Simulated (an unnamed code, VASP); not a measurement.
# LuTa2: VASP beside the unnamed code

```xyz
3
Lattice="5.1179 0.0000 0.0000 -2.5589 4.4322 0.0000 0.0000 0.0000 2.8664" Properties=species:S:1:pos:R:3 pbc="T T T"
Lu    0.0000    0.0000    0.0000
Ta    0.0000    2.9548    0.0000
Ta    2.5589    1.4774    0.0000
```

Alike in both runs: functional PBE; k mesh 12 × 12 × 16; occupations gaussian, width 0.1 eV; no spin polarisation.

The unnamed code relaxed the structure, and its values are those at the end. VASP's run is a single point on that final structure, the one shown.

```csv
,VASP,unnamed code
version,VASP 6.6.1,unnamed code
potentials or method,"VASP PAW PBE potentials, release 64 (Lu, Ta_pv)","scalar-relativistic, plane waves, PAW"
plane-wave cutoff (eV),520,420
valence electrons in the cell,47,51
```

|  | VASP | unnamed code | unnamed code less VASP |
| --- | --- | --- | --- |
| gap on the k mesh at the Fermi level (eV) | none | none | - |
| pressure (GPa) | 0.3 | 0.0 | -0.31 |

A gap of «none» marks a metal or a gap that the smearing closes. VASP's potentials hold 47 valence electrons a cell and the unnamed code's 51, so a difference there can come from the potentials and not from the codes.

Neither program's run includes spin-orbit coupling.

How long it took:

- unnamed code: 83 s of wall time on 1 thread of an Arm Neoverse V2, started by `dft run input.yaml --threads 1 --pin off --max-ram 2560MiB --backend cpu --events-out ev --progress --plain --runs-dir out`.

Each run was timed once on a host shared with other jobs, which can slow it. The unnamed code's time covers its whole relaxation, of 4 steps. The unnamed code was a development build. These times show the scale of the cost.
